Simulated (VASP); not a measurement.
## WS2: single point with PBE

The system is WS2, a slab with vacuum.

```
S W
1.0
     3.18750    0.00000    0.00000
    -1.59375    2.76046    0.00000
     0.00000    0.00000   12.14234
S W
2 1
Direct
  0.33333 0.66667 0.37060
  0.33333 0.66667 0.62940
  0.66667 0.33333 0.50000
```

```json
{"Program": "VASP 6.6.1", "Task": "single point", "Functional": "PBE", "Potentials or basis": "VASP PAW PBE potentials, release 64 (S, W_sv)", "Cutoff": "400 eV", "k mesh": "12 × 12 × 1", "Occupations": "gaussian, width 0.02 eV", "Spin": "no spin polarisation"}
```

The largest force is 0.004 eV/Å. The band gap on the k mesh is 1.81 eV.

Forces on the atoms (eV/Å):
```
S    0.000  0.000 -0.004
S    0.000  0.000  0.004
W    0.000  0.000  0.000
```

Levels at points of the mesh, in eV from the valence-band top:
```tsv
k point	band 10	band 11	band 12	band 13	band 14	band 15	band 16	band 17
(0.00, 0.00, 0.00)	-2.11	-1.62	-1.62	-0.05	2.87	2.87	3.02	3.02
(0.50, 0.00, 0.00)	-3.39	-2.14	-1.28	-0.93	2.83	3.28	4.04	4.69
```

It took 36 s on 1 thread of Intel Xeon 8481C, on a shared host, peak memory 0.21 GiB.

Caveat: spin-orbit coupling is left out, which moves the levels of the heavy elements.
